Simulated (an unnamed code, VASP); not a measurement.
# BN: VASP beside the unnamed code

```
CELL_PARAMETERS angstrom
2.55394 0.00000 0.00000
-1.27697 2.21178 0.00000
0.00000 0.00000 4.22685
ATOMIC_POSITIONS crystal
B 0.66667 0.33333 0.99972
B 0.33333 0.66667 0.49972
N 0.66667 0.33333 0.62528
N 0.33333 0.66667 0.12528
```

Alike in both runs: task single point; functional PBE; k mesh 6 × 6 × 4; occupations gaussian, width 0.1 eV; no spin polarisation; Hubbard terms N p U = 1.7 eV.

|  | VASP | unnamed code |
| --- | --- | --- |
| version | VASP 6.6.1 | unnamed code |
| potentials or method | VASP PAW PBE potentials, release 64 (B_h, N_h) | scalar-relativistic, plane waves, PAW |
| plane-wave cutoff (eV) | 1330 | 420 |
| valence electrons in the cell | 16 | 16 |

|  | VASP | unnamed code | unnamed code less VASP |
| --- | --- | --- | --- |
| gap on the k mesh at the Fermi level (eV) | 5.13 | 5.36 | +0.229 |
| least direct gap on the mesh (eV) | 8.18 | 8.44 | +0.266 |
| pressure (GPa) | 2.4 | -1.5 | -3.88 |
| traceless stress, the component that is largest in VASP (GPa) | -0.45 | -0.84 | -0.383 |
| rms of the force components (eV/Å) | 0.009 | 0.016 | +0.0064 |

The programs project onto different local orbitals, so the same U acts differently, and such runs can settle in different states. Atom by atom the forces differ by 0.006 eV/Å (rms over components).

The k mesh is coarse, so the values compare programs but aren't converged.

Cost of the runs:

- unnamed code: 5.4 s of wall time on 1 thread (processor not recorded), started by `dft run input.yaml --threads 1 --pin off --max-ram 1331MiB --backend cpu --events-out ev --progress --plain --runs-dir out`.

Each run was timed once on a shared host, so it is rough. A time includes anything else that the run computed. The unnamed code was a development build.
